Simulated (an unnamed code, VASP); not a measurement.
## One calculation of I, two programs

```xyz
4
Lattice="3.6350 -2.3950 0.0000 3.6350 2.3950 0.0000 0.0000 0.0000 9.7934" Properties=species:S:1:pos:R:3 pbc="T T T"
I     3.6350   -0.7152    3.7646
I     3.6350    1.6799    1.1321
I     3.6350    0.7152    6.0288
I     3.6350   -1.6799    8.6613
```

Alike in both runs: functional LDA; k mesh 7 × 7 × 3; occupations fermi-dirac, width 0.05 eV; no spin polarisation.

|  | VASP | unnamed code |
| --- | --- | --- |
| version | VASP 6.6.1 | unnamed code |
| potentials or method | VASP PAW LDA potentials, release 64 (I) | unnamed-code PAW |
| plane-wave cutoff (eV) | 520 | 420 |
| valence electrons in the cell | 28 | 68 |
| task | single point | band structure |

VASP gave:

- gap on the k mesh at the Fermi level (eV): 1.24
- least direct gap on the mesh (eV): 1.31
- pressure (GPa): -0.9
- traceless stress, the component that is largest in VASP (GPa): -0.53
- rms of the force components (eV/Å): 0.420

Question: Which values does the unnamed code return?

Answer: gap on the k mesh at the Fermi level (eV): 1.23; least direct gap on the mesh (eV): 1.31; pressure (GPa): -0.9; traceless stress, the component that is largest in VASP (GPa): -0.53; rms of the force components (eV/Å): 0.420.

LDA's correlation is that of Perdew and Zunger in VASP and of Perdew and Wang (1992) in the unnamed code. Atom by atom the forces differ by 0.001 eV/Å (rms over components). VASP's potentials hold 28 valence electrons a cell and the unnamed code's 68, so a difference there can come from the potentials and not from the codes.

Neither program's run includes spin-orbit coupling.

Run times:

- unnamed code: 36 s of wall time on 2 threads of an Arm Neoverse V1, started by `dft run input.yaml --threads 2 --pin off --max-ram 5120MiB --backend cpu --events-out ev --progress --plain --runs-dir out`.

Each time is that of a single run on a host shared with other jobs, which can slow it. A run may also have computed things that aren't shown. The unnamed code was a development build.
